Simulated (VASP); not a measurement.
# PtSO in VASP: single point with PBE

Aim: the single point of PtSO with PBE.

Everything below comes from runs of VASP 6.6.1. Logs are shortened: lines on timing, memory, paths and dates and some standing lists are left out, and cuts for length are marked.

### 1 The cell of the first run

The cell holds a slab with vacuum, 3 atoms: a = 3.342 Å, b = 3.342 Å, c = 29.503 Å, α = 90.00°, β = 90.00°, γ = 120.00°.

### 2 Single point, PBE, non-collinear spin, zero start, spin-orbit coupling

File INCAR:

```
  PREC = Accurate
  ENCUT = 520
  EDIFF = 1E-6
  ISMEAR = 0
  SIGMA = 0.01
  LREAL = F
  LASPH = T
  NELM = 150
  ALGO = Normal
  ISIF = 2
  LWAVE = F
  LCHARG = T
  MAGMOM = 0 0 0 0 0 0 0 0 0
  LORBIT = 11
  LSORBIT = T
  GGA_COMPAT = F
  LORBMOM = T
  LMAXMIX = 4
  LDIPOL = T
  IDIPOL = 3
  DIPOL = 0.5 0.5 0.305
  GGA = PE
  LVHAR = T
  LVACPOTAV = T
  NBANDS = 35
```

File KPOINTS:

```
regular mesh
0
Gamma
  9 9 1
```

File POSCAR:

```
PtSO
1.0
    3.3419085959      0.0000000000      0.0000000000
   -1.6709542979      2.8941777412      0.0000000000
    0.0000000000      0.0000000000     29.5033824832
Pt O S
1 1 1
Direct
    0.3333333333      0.6666666667      0.3043150598
    0.6666666667      0.3333333333      0.3459200131
    0.6666666667      0.3333333333      0.2649142330
```

Potentials or basis: VASP PAW PBE potentials, release 64 (Pt, O, S).

Launch:

```bash
> cat potpaw_PBE.64/Pt/POTCAR potpaw_PBE.64/O/POTCAR potpaw_PBE.64/S/POTCAR > POTCAR
> mpirun -np 1 vasp_ncl > vasp.out
```

OUTCAR:

```text
PREC = Accurate
   ENCUT = 520
   EDIFF = 1E-6
   ISMEAR = 0
   LREAL = F
   LASPH = T
   NELM = 150
   ISIF = 2
   LORBIT = 11
   LSORBIT = T
   GGA = PE

 ion  position               nearest neighbor table
   1  0.333  0.667  0.304-   3 2.25   3 2.25   3 2.25   2 2.29   2 2.29   2 2.29
   2  0.667  0.333  0.346-   1 2.29   1 2.29   1 2.29
   3  0.667  0.333  0.265-   1 2.25   1 2.25   1 2.25

  LATTYP: Found a hexagonal cell.
 ALAT       =     3.3419085959
 C/A-ratio  =     8.8283032395

  Lattice vectors:

 A1 = (   3.3419085959,   0.0000000000,   0.0000000000)
 A2 = (  -1.6709542979,   2.8941777412,   0.0000000000)
 A3 = (   0.0000000000,   0.0000000000,  29.5033824832)

Analysis of symmetry for initial positions (statically):
=====================================================================
 Subroutine PRICEL returns:
 Original cell was already a primitive cell.

 Routine SETGRP: Setting up the symmetry group for a
 hexagonal supercell.

 Subroutine GETGRP returns: Found  6 space group operations
 (whereof  6 operations were pure point group operations)
 out of a pool of 24 trial point group operations.

The static configuration has the point symmetry C_3v.

Analysis of symmetry for dynamics (positions and initial velocities):
=====================================================================
 Subroutine PRICEL returns:
 Original cell was already a primitive cell.

 Routine SETGRP: Setting up the symmetry group for a
 hexagonal supercell.

 Subroutine GETGRP returns: Found  6 space group operations
 (whereof  6 operations were pure point group operations)
 out of a pool of 24 trial point group operations.

The dynamic configuration has the point symmetry C_3v.

Analysis of structural, dynamic, and magnetic symmetry:
=====================================================================
 Subroutine PRICEL returns:
 Original cell was already a primitive cell.

 Routine SETGRP: Setting up the symmetry group for a
 hexagonal supercell.

 Subroutine GETGRP returns: Found  6 space group operations
 (whereof  6 operations were pure point group operations)
 out of a pool of 24 trial point group operations.

The overall configuration has the point symmetry C_3v.

 Subroutine INISYM returns: Found  6 space group operations
 (whereof  6 operations are pure point group operations),
 and found     1 'primitive' translations

----------------------------------------------------------------------------------------

                                     Primitive cell

  volume of cell :     285.3590

  direct lattice vectors                    reciprocal lattice vectors
     3.341908596  0.000000000  0.000000000     0.299230207  0.172760640  0.000000000
    -1.670954298  2.894177741  0.000000000     0.000000000  0.345521281  0.000000000
     0.000000000  0.000000000 29.503382483     0.000000000  0.000000000  0.033894419

  length of vectors
     3.341908596  3.341908596 29.503382483     0.345521281  0.345521281  0.033894419

  position of ions in fractional coordinates (direct lattice)
     0.333333333  0.666666667  0.304315060
     0.666666667  0.333333333  0.345920013
     0.666666667  0.333333333  0.264914233

  ion indices of the primitive-cell ions
   primitive index   ion index
                 1           1
                 2           2
                 3           3

----------------------------------------------------------------------------------------

 KPOINTS: regular mesh

Automatic generation of k-mesh.
 Grid dimensions read from file:
 generate k-points for:    9    9    1

 Generating k-lattice:

  Cartesian coordinates                     Fractional coordinates (reciprocal lattice)
     0.033247801  0.019195627  0.000000000     0.111111111 -0.000000000  0.000000000
     0.000000000  0.038391253  0.000000000     0.000000000  0.111111111  0.000000000
     0.000000000  0.000000000  0.033894419     0.000000000  0.000000000  1.000000000

  Length of vectors
     0.038391253  0.038391253  0.033894419

  Shift w.r.t. Gamma in fractional coordinates (k-lattice)
     0.000000000  0.000000000  0.000000000

 Subroutine IBZKPT returns following result:
 ===========================================

 Found     19 irreducible k-points:

 Following reciprocal coordinates:
            Coordinates               Weight
  0.000000  0.000000  0.000000      1.000000
  0.111111  0.000000  0.000000      3.000000
 -0.111111 -0.000000  0.000000      3.000000
[... 45 lines left out ...]
   NELECT =      22.0000    total number of electrons
   NUPDOWN=      -1.0000    fix difference up-down
   EMIN   =  10.00;   EMAX   =-10.00  energy-range for DOS
   EFERMI =   0.00;   METHOD = LEGACY
   ISMEAR =     0;   SIGMA  =   0.01  broadening in eV -4-tet -1-fermi 0-gaus
   EFERMI_NEDOS =   21; number of points for ismear=-14 and -15
   IALGO  =     38    algorithm
   IMIX   =      4    mixing-type and parameters
     AMIX     =   0.40;   BMIX     =  1.00
     AMIX_MAG =   1.60;   BMIX_MAG =  1.00
  volume/ion in A,a.u.               =      95.12       641.90
  Fermi-wavevector in a.u.,A,eV,Ry     =   0.696763  1.316692  6.605342  0.485479
  Thomas-Fermi vector in A             =   1.779904
   LORBIT       =     11    0 simple, 1 ext, 2 COOP (PROOUT), +10 PAW based schemes
   GGA     = PE    functional components
   LHFCALC =     F    Hartree Fock is set to
   AEXX    =    0.0000 exact exchange contribution
   IVDW    =     0    specifies the selected vdW correction
   LEPSILON=     F    determine dielectric tensor
   LRPA    =     F    only Hartree local field effects (RPA)
 Gauss-broadening in eV      SIGMA  =   0.01
  energy-cutoff  :      520.00
  volume of cell :      285.36
 maximum number of plane-waves:     15428
 NGX is ok and might be reduce to    28
   NGX = 13   NGY = 13   NGZ =109

 number of electron      22.0000000 magnetization       0.0000000      0.0000000      0.0000000

 dipolmoment           0.000000      0.000000     -0.000002 electrons x Angstroem

 number of electron      21.9999998 magnetization       0.0000000      0.0000000     -0.0000000

 number of electron      21.9999999 magnetization      -0.0000000     -0.0000000      0.0000000

 number of electron      21.9999999 magnetization      -0.0000000     -0.0000000     -0.0000000

 dipolmoment           0.000000      0.000000      0.168018 electrons x Angstroem

 Free energy of the ion-electron system (eV)
  ---------------------------------------------------
  ext. energy  EPLUGINS =         0.00000000
  ---------------------------------------------------
  free energy    TOTEN  =       -14.56721272 eV

  energy without entropy =      -14.56721272  energy(sigma->0) =      -14.56721272

 E-fermi :  -4.1700     XC(G=0):  -2.1346

 val. band max:       -4.2216141643   @ k =   0.1111   0.0000   0.0000
 cond. band min:      -3.8462912731   @ k =   0.2222  -0.0000   0.0000
 fundamental gap:      0.3753228912
 Fermi energy:        -4.1700345369

 k-point     1 :       0.0000    0.0000    0.0000
  band No.  band energies     occupation
      1     -21.9023      1.00000
      2     -21.9023      1.00000
      3     -19.0781      1.00000
      4     -19.0781      1.00000
      5     -11.1676      1.00000
      6     -11.1676      1.00000
[... 692 lines left out ...]
     33       5.3690      0.00000
     34       5.3924      0.00000
 [bands above 34 left out]

------------------------ aborting loop because EDIFF is reached ----------------------------------------

  FORCE on cell =-STRESS in cart. coord.  units (eV):
  Direction    XX          YY          ZZ          XY          YZ          ZX
  --------------------------------------------------------------------------------------
  -------------------------------------------------------------------------------------
  Total        1.3202523      1.3202523      0.9237715      0.0000000      0.0000000      0.0000000
  in kB        7.4126919      7.4126919      5.1866099      0.0000000      0.0000000      0.0000000
  external PRESSURE =       6.6706645 kB  Pullay stress =       0.0000000 kB

 VOLUME and BASIS-vectors are now :
 -----------------------------------------------------------------------------
  energy-cutoff  :      520.00
  volume of cell :      285.36
      direct lattice vectors                 reciprocal lattice vectors
     3.341908596  0.000000000  0.000000000     0.299230207  0.172760640  0.000000000
    -1.670954298  2.894177741  0.000000000     0.000000000  0.345521281  0.000000000
     0.000000000  0.000000000 29.503382483     0.000000000  0.000000000  0.033894419

 POSITION                                       TOTAL-FORCE (eV/Angst)
 -----------------------------------------------------------------------------------
     -0.00000      1.92945      8.97832         0.000000      0.000000      0.374877
      1.67095      0.96473     10.20581        -0.000000     -0.000000      0.218027
      1.67095      0.96473      7.81587         0.000000      0.000000     -0.592904
 -----------------------------------------------------------------------------------
    total drift:                                0.000000     -0.000000     -0.000300

  FREE ENERGIE OF THE ION-ELECTRON SYSTEM (eV)
  ---------------------------------------------------
  free  energy   TOTEN  =       -14.5672127155 eV

  energy  without entropy=      -14.5672127155  energy(sigma->0) =      -14.56721272

 vacuum level on the upper side and lower side of the slab         3.525         0.383

 orbital moment (x)

 # of ion     p       d       tot
 ----------------------------------------
  1         0.000   0.000   0.000
  2         0.000   0.000   0.000
  3         0.000   0.000   0.000
 ----------------------------------------
            0.000   0.000   0.000

 orbital moment (y)

 # of ion     p       d       tot
 ----------------------------------------
  1         0.000   0.000   0.000
  2        -0.000   0.000  -0.000
  3        -0.000   0.000  -0.000
 ----------------------------------------
           -0.000   0.000   0.000

 orbital moment (z)

 # of ion     p       d       tot
 ----------------------------------------
  1         0.000   0.000   0.000
  2         0.000   0.000   0.000
  3         0.000   0.000   0.000
 ----------------------------------------
            0.000   0.000   0.000

 Spin-Orbit-Coupling matrix elements

 Ion:    1  E_soc:     -0.8068514
 l=   1
     0.0000000    -0.0306110    -0.0287706
    -0.0306110     0.0000000    -0.0306110
    -0.0287706    -0.0306110     0.0000000
 l=   2
     0.0000000    -0.0244646     0.0000000    -0.0244646    -0.0701806
    -0.0244646     0.0000000    -0.0624456    -0.0205027    -0.0244646
     0.0000000    -0.0624456     0.0000000    -0.0624456     0.0000000
    -0.0244646    -0.0205027    -0.0624456     0.0000000    -0.0244646
    -0.0701806    -0.0244646     0.0000000    -0.0244646     0.0000000
 l=   3
     0.0000000     0.0000000     0.0000000     0.0000000     0.0000000     0.0000000     0.0000000
     0.0000000     0.0000000     0.0000000     0.0000000     0.0000000     0.0000000     0.0000000
     0.0000000     0.0000000     0.0000000     0.0000000     0.0000000     0.0000000     0.0000000
     0.0000000     0.0000000     0.0000000     0.0000000     0.0000000     0.0000000     0.0000000
[... 29 lines left out ...]
 l=   2
     0.0000000     0.0000000     0.0000000     0.0000000     0.0000000
     0.0000000     0.0000000     0.0000000     0.0000000     0.0000000
     0.0000000     0.0000000     0.0000000     0.0000000     0.0000000
     0.0000000     0.0000000     0.0000000     0.0000000     0.0000000
     0.0000000     0.0000000     0.0000000     0.0000000     0.0000000
 l=   3
     0.0000000     0.0000000     0.0000000     0.0000000     0.0000000     0.0000000     0.0000000
     0.0000000     0.0000000     0.0000000     0.0000000     0.0000000     0.0000000     0.0000000
     0.0000000     0.0000000     0.0000000     0.0000000     0.0000000     0.0000000     0.0000000
     0.0000000     0.0000000     0.0000000     0.0000000     0.0000000     0.0000000     0.0000000
     0.0000000     0.0000000     0.0000000     0.0000000     0.0000000     0.0000000     0.0000000
     0.0000000     0.0000000     0.0000000     0.0000000     0.0000000     0.0000000     0.0000000
     0.0000000     0.0000000     0.0000000     0.0000000     0.0000000     0.0000000     0.0000000

 total charge

# of ion       s       p       d       tot
------------------------------------------
    1        0.656   0.719   7.991   9.366
    2        1.605   3.191   0.000   4.796
    3        1.359   2.238   0.000   3.597
--------------------------------------------------
tot          3.620   6.148   7.991  17.758

 magnetization (x)

# of ion       s       p       d       tot
------------------------------------------
    1        0.000   0.000   0.000   0.000
    2       -0.000   0.000   0.000   0.000
    3        0.000   0.000   0.000   0.000
--------------------------------------------------
tot          0.000   0.000   0.000   0.000

 magnetization (y)

# of ion       s       p       d       tot
------------------------------------------
    1        0.000   0.000   0.000   0.000
    2        0.000   0.000   0.000   0.000
    3        0.000   0.000   0.000   0.000
--------------------------------------------------
tot          0.000   0.000   0.000   0.000

 magnetization (z)

# of ion       s       p       d       tot
------------------------------------------
    1        0.000   0.000   0.000   0.000
    2        0.000   0.000   0.000   0.000
    3       -0.000   0.000   0.000  -0.000
--------------------------------------------------
tot         -0.000   0.000   0.000   0.000
```

It took 19 min on 1 thread of Intel Xeon Platinum 8259CL at 2.50GHz (Skylake/Cascade Lake), shared host; peak memory 1.2 GiB.

What came out:

| Quantity | Value |
| --- | --- |
| Free energy | -14.5672 eV |
| Largest force | 0.593 eV/Å |
| Net moment | 0.00 μB per cell |
| Valence electrons inside the program's atomic spheres | Pt 9.37; O 4.80; S 3.60 |

Forces on the atoms (eV/Å):
```
Pt   0.000  0.000  0.375
O    0.000  0.000  0.218
S    0.000  0.000 -0.593
```

Moments on the atoms (μB; x, y, z):
```
Pt  0.00 0.00 0.00
O   0.00 0.00 0.00
S   0.00 0.00 0.00
```
